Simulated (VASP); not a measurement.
# BaS in VASP: settings compared

Aim: see how the results for BaS move with the level of theory and the settings. Levels: PBE, r2SCAN. Tasks: single point.

All numbers are computed with VASP 6.6.1; they aren't measurements. Logs are shortened: lines on timing, memory, paths and dates and some standing lists are left out, and cuts for length are marked.

### Step 1. The cell of the first run

It takes space group Pm-3m (No. 221, cubic). Conventional cell: a = 3.720 Å, b = 3.720 Å, c = 3.720 Å, α = 90.00°, β = 90.00°, γ = 90.00°. Within 4.2 Å of Ba (site symmetry m-3m) lie 8 S at 3.22 Å and 6 Ba at 3.72 Å. Within 4.2 Å of S (site symmetry m-3m) lie 8 Ba at 3.22 Å and 6 S at 3.72 Å.

### Step 2. Single point, PBE (strain -3.0%)

INCAR

```
SYSTEM = BaS
ALGO = Normal ; EDIFF = 1E-6
ENCUT = 520 ; GGA = PE
ISIF = 2 ; ISMEAR = -1
LASPH = .True. ; LCHARG = .True.
LELF = .True. ; LREAL = .False.
LVHAR = .True. ; LWAVE = .False.
NBANDS = 15 ; NELM = 60
PREC = Accurate ; SIGMA = 0.02
```

KPOINTS

```
k-points
0
Gamma
  6 6 6
  0 0 0
```

POSCAR

```
BaS
1.0
    3.7198956453      0.0000000000      0.0000000000
    0.0000000000      3.7198956453      0.0000000000
    0.0000000000      0.0000000000      3.7198956453
Ba S
1 1
Direct
    0.0000000000      0.0000000000      0.0000000000
    0.5000000000      0.5000000000      0.5000000000
```

Potentials or basis: VASP PAW PBE potentials, release 64 (Ba_sv, S).

The run is started by

```console
$ cat potpaw_PBE.64/Ba_sv/POTCAR potpaw_PBE.64/S/POTCAR > POTCAR
$ mpirun -np 1 vasp_std > vasp.out
```

OUTCAR:

```text
SYSTEM = BaS
   EDIFF = 1E-6
   ENCUT = 520
   GGA = PE
   ISIF = 2
   ISMEAR = -1
   LASPH = .True.
   LREAL = .False.
   NELM = 60
   PREC = Accurate

 ion  position               nearest neighbor table
   1  0.000  0.000  0.000-   2 3.22   2 3.22   2 3.22   2 3.22   2 3.22   2 3.22   2 3.22   2 3.22

   2  0.500  0.500  0.500-   1 3.22   1 3.22   1 3.22   1 3.22   1 3.22   1 3.22   1 3.22   1 3.22

  LATTYP: Found a simple cubic cell.
 ALAT       =     3.7198956453

  Lattice vectors:

 A1 = (   3.7198956453,   0.0000000000,   0.0000000000)
 A2 = (   0.0000000000,   3.7198956453,   0.0000000000)
 A3 = (   0.0000000000,   0.0000000000,   3.7198956453)

Analysis of symmetry for initial positions (statically):
=====================================================================
 Subroutine PRICEL returns:
 Original cell was already a primitive cell.

 Routine SETGRP: Setting up the symmetry group for a
 simple cubic supercell.

 Subroutine GETGRP returns: Found 48 space group operations
 (whereof 48 operations were pure point group operations)
 out of a pool of 48 trial point group operations.

The static configuration has the point symmetry O_h .

Analysis of symmetry for dynamics (positions and initial velocities):
=====================================================================
 Subroutine PRICEL returns:
 Original cell was already a primitive cell.

 Routine SETGRP: Setting up the symmetry group for a
 simple cubic supercell.

 Subroutine GETGRP returns: Found 48 space group operations
 (whereof 48 operations were pure point group operations)
 out of a pool of 48 trial point group operations.

The dynamic configuration has the point symmetry O_h .

 Subroutine INISYM returns: Found 48 space group operations
 (whereof 48 operations are pure point group operations),
 and found     1 'primitive' translations

----------------------------------------------------------------------------------------

                                     Primitive cell

  volume of cell :      51.4745

  direct lattice vectors                    reciprocal lattice vectors
     3.719895645  0.000000000  0.000000000     0.268824745  0.000000000  0.000000000
     0.000000000  3.719895645  0.000000000     0.000000000  0.268824745  0.000000000
     0.000000000  0.000000000  3.719895645     0.000000000  0.000000000  0.268824745

  length of vectors
     3.719895645  3.719895645  3.719895645     0.268824745  0.268824745  0.268824745

  position of ions in fractional coordinates (direct lattice)
     0.000000000  0.000000000  0.000000000
     0.500000000  0.500000000  0.500000000

  ion indices of the primitive-cell ions
   primitive index   ion index
                 1           1
                 2           2

----------------------------------------------------------------------------------------

 KPOINTS: k-points

Automatic generation of k-mesh.
 Grid dimensions read from file:
 generate k-points for:    6    6    6

 Generating k-lattice:

  Cartesian coordinates                     Fractional coordinates (reciprocal lattice)
     0.044804124  0.000000000  0.000000000     0.166666667  0.000000000  0.000000000
     0.000000000  0.044804124  0.000000000     0.000000000  0.166666667  0.000000000
     0.000000000  0.000000000  0.044804124     0.000000000  0.000000000  0.166666667

  Length of vectors
     0.044804124  0.044804124  0.044804124

  Shift w.r.t. Gamma in fractional coordinates (k-lattice)
     0.000000000  0.000000000  0.000000000

 Subroutine IBZKPT returns following result:
 ===========================================

 Found     20 irreducible k-points:

 Following reciprocal coordinates:
            Coordinates               Weight
  0.000000  0.000000  0.000000      1.000000
  0.166667  0.000000  0.000000      6.000000
  0.333333  0.000000  0.000000      6.000000
  0.500000  0.000000  0.000000      3.000000
  0.166667  0.166667  0.000000     12.000000
  0.333333  0.166667  0.000000     24.000000
[... 12 lines left out ...]
  0.500000  0.500000  0.333333      6.000000
  0.500000  0.500000  0.500000      1.000000
   k-points           NKPTS =     20   k-points in BZ     NKDIM =     20   number of bands    NBANDS=     15
   number of dos      NEDOS =    301   number of ions     NIONS =      2
   total plane-waves  NPLWV =  21952
   dimension x,y,z NGX =    28 NGY =   28 NGZ =   28
   dimension x,y,z NGXF=    56 NGYF=   56 NGZF=   56
   ions per type =               1   1
   NGX,Y,Z   is equivalent  to a cutoff of  12.51, 12.51, 12.51 a.u.
   NGXF,Y,Z  is equivalent  to a cutoff of  25.03, 25.03, 25.03 a.u.
 SYSTEM =  BaS
   PREC   = accura    normal or accurate (medium, high low for compatibility)
   ISTART =      0    job   : 0-new  1-cont  2-samecut
   ICHARG =      2    charge: 1-file 2-atom 10-const
   ISPIN  =      1    spin polarized calculation?
   LNONCOLLINEAR =      F non collinear calculations
   LSORBIT =      F    spin-orbit coupling
   LASPH  =      T    aspherical Exc in radial PAW
   ENCUT  =  520.0 eV  38.22 Ry    6.18 a.u.   6.92  6.92  6.92*2*pi/ulx,y,z
   NELM   =     60;   NELMIN=  2; NELMDL= -5     # of ELM steps
   EDIFF  = 0.1E-05   stopping-criterion for ELM
   LREAL  =      F    real-space projection
   EDIFFG = 0.1E-04   stopping-criterion for IOM
   NSW    =      0    number of steps for IOM
   IBRION =     -1    ionic relax: 0-MD 1-quasi-New 2-CG
   NFREE  =      0    steps in history (QN), initial steepest desc. (CG)
   ISIF   =      2    stress and relaxation
   ISYM   =      2    0-nonsym 1-usesym 2-fastsym
   POTIM  = 0.5000    time-step for ionic-motion
   TEBEG  =    0.0;   TEEND  =   0.0 temperature during run
   PSTRESS=    0.0 pullay stress
   NELECT =      16.0000    total number of electrons
   NUPDOWN=      -1.0000    fix difference up-down
   EMIN   =  10.00;   EMAX   =-10.00  energy-range for DOS
   EFERMI =   0.00;   METHOD = LEGACY
   ISMEAR =    -1;   SIGMA  =   0.02  broadening in eV -4-tet -1-fermi 0-gaus
   EFERMI_NEDOS =   21; number of points for ismear=-14 and -15
   IALGO  =     38    algorithm
   IMIX   =      4    mixing-type and parameters
     AMIX     =   0.40;   BMIX     =  1.00
     AMIX_MAG =   1.60;   BMIX_MAG =  1.00
  volume/ion in A,a.u.               =      25.74       173.68
  Fermi-wavevector in a.u.,A,eV,Ry     =   1.108964  2.095638 16.732457  1.229801
  Thomas-Fermi vector in A             =   2.245498
   LORBIT       =      0    0 simple, 1 ext, 2 COOP (PROOUT), +10 PAW based schemes
   GGA     = PE    functional components
   LHFCALC =     F    Hartree Fock is set to
   AEXX    =    0.0000 exact exchange contribution
   IVDW    =     0    specifies the selected vdW correction
   LEPSILON=     F    determine dielectric tensor
   LRPA    =     F    only Hartree local field effects (RPA)
 non-spin polarized calculation
  energy-cutoff  :      520.00
  volume of cell :       51.47
 maximum number of plane-waves:      1409
 NGX is ok and might be reduce to    28

 number of electron      16.0000001 magnetization

 Free energy of the ion-electron system (eV)
  ---------------------------------------------------
  ext. energy  EPLUGINS =         0.00000000
  ---------------------------------------------------
  free energy    TOTEN  =        -9.63186483 eV

  energy without entropy =       -9.63186483  energy(sigma->0) =       -9.63186483

 E-fermi :   4.1083     XC(G=0):  -9.8132

 val. band max:        3.6338448926   @ k =   0.5000   0.5000   0.0000
 cond. band min:       4.9023315186   @ k =   0.0000   0.0000   0.0000
 fundamental gap:      1.2684866260
 Fermi energy:         4.1082524494

 k-point     1 :       0.0000    0.0000    0.0000
  band No.  band energies     occupation
      1     -23.3484      2.00000
      2      -8.0615      2.00000
      3      -8.0615      2.00000
      4      -8.0615      2.00000
      5      -7.6487      2.00000
      6       3.5864      2.00000
      7       3.5864      2.00000
      8       3.5864      2.00000
      9       4.9023      0.00000
     10       4.9023      0.00000
     11       8.2489      0.00000
     12      10.5477      0.00000
     13      10.5477      0.00000
     14      10.5477      0.00000
     15      14.9042      0.00000

 k-point     2 :       0.1667    0.0000    0.0000
  band No.  band energies     occupation
      1     -23.3161      2.00000
      2      -8.8722      2.00000
      3      -8.0201      2.00000
      4      -8.0201      2.00000
      5      -6.9508      2.00000
      6       2.4762      2.00000
      7       3.3848      2.00000
      8       3.3848      2.00000
      9       5.1215      0.00000
     10       6.0865      0.00000
     11       9.2365      0.00000
     12      10.5666      0.00000
     13      10.5666      0.00000
     14      10.7333      0.00000
     15      13.0931      0.00000

 k-point     3 :       0.3333    0.0000    0.0000
  band No.  band energies     occupation
      1     -23.2500      2.00000
      2      -9.6833      2.00000
      3      -7.9350      2.00000
      4      -7.9350      2.00000
      5      -6.2961      2.00000
      6       1.0717      2.00000
      7       2.9854      2.00000
      8       2.9854      2.00000
      9       5.6801      0.00000
     10       8.5062      0.00000
     11      10.8169      0.00000
     12      10.8588      0.00000
     13      10.8588      0.00000
     14      10.9854      0.00000
     15      11.1839      0.00000
[... 271 lines left out ...]
 k-point    19 :       0.5000    0.5000    0.3333
  band No.  band energies     occupation
      1     -23.0122      2.00000
      2      -8.9226      2.00000
      3      -8.9226      2.00000
      4      -8.6019      2.00000
      5      -6.8489      2.00000
      6       0.8656      2.00000
      7       0.8656      2.00000
      8       1.0581      2.00000
      9       9.5057      0.00000
     10      10.1593      0.00000
     11      10.1593      0.00000
     12      10.7234      0.00000
     13      13.4272      0.00000
     14      13.6233      0.00000
     15      13.6233      0.00000

 k-point    20 :       0.5000    0.5000    0.5000
  band No.  band energies     occupation
      1     -22.9834      2.00000
      2      -8.8500      2.00000
      3      -8.8500      2.00000
      4      -8.8500      2.00000
      5      -6.7146      2.00000
      6       0.4881      2.00000
      7       0.4881      2.00000
      8       0.4881      2.00000
      9      11.6544      0.00000
     10      11.6544      0.00000
     11      11.6544      0.00000
     12      12.0383      0.00000
     13      12.0383      0.00000
     14      12.0383      0.00000
     15      13.4984      0.00000

------------------------ aborting loop because EDIFF is reached ----------------------------------------

  FORCE on cell =-STRESS in cart. coord.  units (eV):
  Direction    XX          YY          ZZ          XY          YZ          ZX
  --------------------------------------------------------------------------------------
  -------------------------------------------------------------------------------------
  Total        2.1664930      2.1664930      2.1664930     -0.0000000     -0.0000000     -0.0000000
  in kB       67.4334860     67.4334860     67.4334860     -0.0000000     -0.0000000     -0.0000000
  external PRESSURE =      67.4334860 kB  Pullay stress =       0.0000000 kB

 VOLUME and BASIS-vectors are now :
 -----------------------------------------------------------------------------
  energy-cutoff  :      520.00
  volume of cell :       51.47
      direct lattice vectors                 reciprocal lattice vectors
     3.719895645  0.000000000  0.000000000     0.268824745  0.000000000  0.000000000
     0.000000000  3.719895645  0.000000000     0.000000000  0.268824745  0.000000000
     0.000000000  0.000000000  3.719895645     0.000000000  0.000000000  0.268824745

 POSITION                                       TOTAL-FORCE (eV/Angst)
 -----------------------------------------------------------------------------------
      0.00000      0.00000      0.00000         0.000000      0.000000      0.000000
      1.85995      1.85995      1.85995         0.000000      0.000000      0.000000
 -----------------------------------------------------------------------------------
    total drift:                               -0.000000      0.000000      0.000000

  FREE ENERGIE OF THE ION-ELECTRON SYSTEM (eV)
  ---------------------------------------------------
  free  energy   TOTEN  =        -9.6318648288 eV

  energy  without entropy=       -9.6318648288  energy(sigma->0) =       -9.63186483
```

Wall time 7.2 s (1 thread of Intel Xeon Platinum 8488C (Sapphire Rapids), shared host); peak memory 0.16 GiB.

Results:

```yaml
Free_energy: -9.6319 eV
Pressure: 6.7 GPa
Band_gap_on_the_k_mesh: 1.27 eV (least direct gap 1.32 eV)
```

Levels at points of the mesh, in eV from the valence-band top:
```
           k point  band 4  band 5  band 6  band 7  band 8  band 9  band 10  band 11  band 12  band 13
(0.00, 0.00, 0.00)  -11.70  -11.28   -0.05   -0.05   -0.05    1.27     1.27     4.62     6.91     6.91
(0.50, 0.00, 0.00)  -11.53   -9.65   -3.15   -0.85   -0.85    2.44     6.42     6.62     7.58     7.58
(0.50, 0.50, 0.00)  -11.40  -10.83   -1.37   -1.37    0.00    2.25     3.53     4.42     4.42     9.59
(0.50, 0.50, 0.50)  -12.48  -10.35   -3.15   -3.15   -3.15    8.02     8.02     8.02     8.40     8.40
```

Caveat: the cell differs from its parent crystal (strain -3.0%); the cell stands under pressure; the structure was generated, so it needn't be the stable form of BaS; spin-orbit coupling is left out, which moves the levels of the heavy elements.

### Step 3. Single point, r2SCAN (strain -3.0%)

POSCAR is that of step 2.

INCAR.step1

```
SYSTEM = BaS
ALGO = Normal
EDIFF = 1E-4
ENCUT = 520
GGA = PE
ISMEAR = 0
LASPH = .True.
LCHARG = .False.
LREAL = .False.
LWAVE = .True.
NBANDS = 15
NELM = 100
PREC = Accurate
SIGMA = 0.01
```

INCAR.step2

```
SYSTEM = BaS
ALGO = Normal
EDIFF = 1E-6
ENCUT = 520
ISIF = 2
ISMEAR = 0
ISTART = 1
LASPH = .True.
LCHARG = .False.
LMIXTAU = .True.
LREAL = .False.
LWAVE = .False.
METAGGA = R2SCAN
NBANDS = 15
NELM = 100
PREC = Accurate
SIGMA = 0.01
```

KPOINTS is that of step 2.

Potentials or basis: VASP PAW PBE potentials, release 64 (Ba_sv, S).

The run is started by

```console
$ cat potpaw_PBE.64/Ba_sv/POTCAR potpaw_PBE.64/S/POTCAR > POTCAR
$ cp INCAR.step1 INCAR
$ mpirun -np 1 vasp_std > vasp.out
$ cp INCAR.step2 INCAR
$ mpirun -np 1 vasp_std > vasp.out
```

Wall time 30 s (1 thread of Intel Xeon Platinum 8488C (Sapphire Rapids), shared host); peak memory 0.17 GiB.

Results (log left out):

```
Free energy            : -38.6895 eV
Pressure               : 6.9 GPa
Band gap on the k mesh : 1.65 eV (least direct gap 1.69 eV)
```

Levels at points of the mesh, in eV from the valence-band top:
```csv
k point,band 5,band 6,band 7,band 8,band 9,band 10,band 11,band 12
"(0.00, 0.00, 0.00)",-11.74,-0.04,-0.04,-0.04,1.65,1.65,5.53,7.42
"(0.50, 0.00, 0.00)",-10.02,-3.13,-0.84,-0.84,2.85,6.97,7.15,8.17
"(0.50, 0.50, 0.00)",-11.29,-1.39,-1.39,0.00,2.72,4.09,4.88,4.88
"(0.50, 0.50, 0.50)",-10.79,-3.18,-3.18,-3.18,8.65,8.65,8.65,9.10
```

Caveat: the cell differs from its parent crystal (strain -3.0%); the cell stands under pressure; the structure was generated, so it needn't be the stable form of BaS; the PAW data sets were made with another functional, which shifts forces and pressure a little; spin-orbit coupling is left out, which moves the levels of the heavy elements. A k mesh can miss the band edges.

### Step 4. Single point, PBE (uniaxial x strain +4.0%)

INCAR

```
SYSTEM = BaS
  PREC = Accurate
  ENCUT = 520
  EDIFF = 1E-7
  ISMEAR = -1
  SIGMA = 0.02
  LREAL = .False.
  LASPH = .True.
  NELM = 80
  ALGO = Normal
  ISIF = 2
  LWAVE = .False.
  LCHARG = .False.
  GGA = PE
  NBANDS = 15
```

KPOINTS

```
regular mesh
0
Gamma
  6 6 6
  0 0 0
```

POSCAR

```
BaS
1.0
    3.9863418447      0.0000000000      0.0000000000
    0.0000000000      3.8337582657      0.0000000000
    0.0000000000      0.0000000000      3.8337582657
Ba S
1 1
Direct
    0.0000000000      0.0000000000      0.0000000000
    0.5000000000      0.5000000000      0.5000000000
```

The run is started by

```console
$ cat potpaw_PBE.64/Ba_sv/POTCAR potpaw_PBE.64/S/POTCAR > POTCAR
$ mpirun -np 1 vasp_std > vasp.out
```

Run time: 18 s. Hardware: 1 thread of Intel Xeon Platinum 8488C (Sapphire Rapids), shared host; peak memory 0.18 GiB.

The run converged. Its results:

| Quantity | Value |
| --- | --- |
| Free energy | -9.7315 eV |
| Pressure | -0.6 GPa |
| Band gap on the k mesh | 1.37 eV (least direct gap 1.50 eV) |

Stress tensor (GPa, compression positive):
```
-3.42  0.00  0.00
 0.00  0.80  0.00
 0.00  0.00  0.80
```

Levels at points of the mesh, in eV from the valence-band top:
```
           k point  band 6  band 7  band 8  band 9  band 10  band 11
(0.00, 0.00, 0.00)   -0.40   -0.13   -0.13    1.37     1.39     3.47
(0.50, 0.00, 0.00)   -2.92   -0.69   -0.69    2.22     5.45     6.52
(0.00, 0.50, 0.00)   -2.90   -1.02   -0.63    2.41     5.91     6.33
(0.50, 0.50, 0.00)   -1.49   -1.40    0.00    2.01     3.32     4.20
(0.00, 0.50, 0.50)   -1.46   -1.46   -0.26    2.23     2.84     3.92
(0.50, 0.50, 0.50)   -2.75   -2.72   -2.72    6.70     7.03     7.03
```

Caveat: the cell differs from its parent crystal (uniaxial x strain +4.0%); the structure was generated, so it needn't be the stable form of BaS; spin-orbit coupling is left out, which moves the levels of the heavy elements. A k mesh can miss the band edges.

### Step 5. The runs side by side

```csv
level,cell,smearing,gap on the mesh (eV),pressure (GPa)
PBE,"a = 3.720 Å, 2 atoms",fermi-dirac 0.02 eV,1.27,6.7
r2SCAN,"a = 3.720 Å, 2 atoms",gaussian 0.01 eV,1.65,6.9
PBE,"a = 3.986, b = 3.834, c = 3.834 Å, 2 atoms",fermi-dirac 0.02 eV,1.37,-0.6
```

Alike in all rows: task single point; potentials or basis VASP PAW PBE potentials, release 64 (Ba_sv, S); no spin polarisation; k mesh 6 × 6 × 6; cutoff (eV) 520.

Caveats: the structure was generated, so it needn't be the stable form of BaS; spin-orbit coupling is left out, which moves the levels of the heavy elements; the cell stands under pressure (at least some runs); the PAW data sets were made with another functional, which shifts forces and pressure a little (at least some runs).

Total energies depend on the potentials used, so only differences within one code and one set of settings carry meaning.
